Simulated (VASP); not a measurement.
**CaS: electric field gradients with PBEsol**

CaS:

```xyz
2
Lattice="0.0000 2.8430 2.8430 2.8430 0.0000 2.8430 2.8430 2.8430 0.0000" Properties=species:S:1:pos:R:3 pbc="T T T"
Ca    0.0000    0.0000    0.0000
S     2.8430    2.8430    2.8430
```

```json
{"Program": "VASP 6.6.1", "Task": "electric field gradients", "Functional": "PBEsol", "Potentials or basis": "VASP PAW PBE potentials, release 64 (Ca_sv, S)", "Cutoff": "400 eV", "k mesh": "7 × 7 × 7", "Occupations": "fermi-dirac, width 0.03 eV", "Spin": "no spin polarisation", "Dipole correction": "no", "Further INCAR settings": "ALGO = Normal; EDIFF = 1e-08; NBANDS = 15"}
```

The pressure is -1.4 GPa. The band gap on the k mesh is 2.29 eV (least direct gap 3.09 eV) and the largest electric field gradient by atom is under 0.05 V/Å² on every atom.

Levels at points of the mesh, in eV from the valence-band top:
| k point | band 4 | band 5 | band 6 | band 7 | band 8 | band 9 | band 10 | band 11 | band 12 | band 13 |
| --- | --- | --- | --- | --- | --- | --- | --- | --- | --- | --- |
| (0.00, 0.00, 0.00) | -20.04 | -11.35 | 0.00 | 0.00 | 0.00 | 4.00 | 4.09 | 4.09 | 4.09 | 4.72 |

It took 11 s on 1 thread of AMD EPYC 7R13 Processor (Zen 3) (shared host), peak memory 0.12 GiB.

Caveat: the PAW data sets were made with another functional, which shifts forces and pressure a little; an odd mesh through Γ misses points on the zone boundary, where band edges can lie.
